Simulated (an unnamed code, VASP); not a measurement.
**Si2Br in VASP and in the unnamed code**

```
Si Br
1.0
     7.70338    0.00000    0.00000
    -3.85169    6.67132    0.00000
     0.00000    0.00000    5.47598
Si Br
6 3
Direct
  0.13945 0.19249 0.29859
  0.80751 0.94695 0.63192
  0.05305 0.86055 0.96525
  0.19249 0.13945 0.70141
  0.94695 0.80751 0.36808
  0.86055 0.05305 0.03475
  0.57760 0.00000 0.33333
  0.00000 0.57760 0.66667
  0.42240 0.42240 0.00000
```

Alike in both runs: functional PBE; k mesh 6 × 6 × 6; occupations gaussian, width 0.1 eV; no spin polarisation.

The unnamed code relaxed the structure, and its values are those at the end. VASP's run is a single point on that final structure, the one shown.

```csv
,VASP,unnamed code
version,VASP 6.6.1,unnamed code
potentials or method,"VASP PAW PBE potentials, release 64 (Si, Br)","scalar-relativistic, plane waves, PAW"
plane-wave cutoff (eV),520,420
valence electrons in the cell,45,45
```

|  | VASP | unnamed code | unnamed code less VASP |
| --- | --- | --- | --- |
| gap on the k mesh at the Fermi level (eV) | none | none | - |
| pressure (GPa) | 0.0 | 0.0 | +0.01 |
| rms of the force components (eV/Å) | 0.005 | 0.004 | -0.0010 |

A gap of «none» marks a metal or a gap that the smearing closes.

How long it took:

|  | VASP | unnamed code |
| --- | --- | --- |
| wall time | not given | 234 s |
| run on | 1 core | 1 thread |
| processor | Intel Xeon Platinum 8175M (Skylake/Cascade Lake) | Intel Xeon Platinum 8488C (Sapphire Rapids) |
| launch command | `mpirun -np 1 vasp_std > vasp.out` | `dft run input.yaml --threads 1 --pin off --max-ram 2560MiB --backend cpu --events-out ev --progress --plain --runs-dir out` |

Each time is that of a single run on a shared host, so it is rough. The unnamed code's time covers its whole relaxation, of 9 steps. The unnamed code was a development build. These times show the scale of the cost.
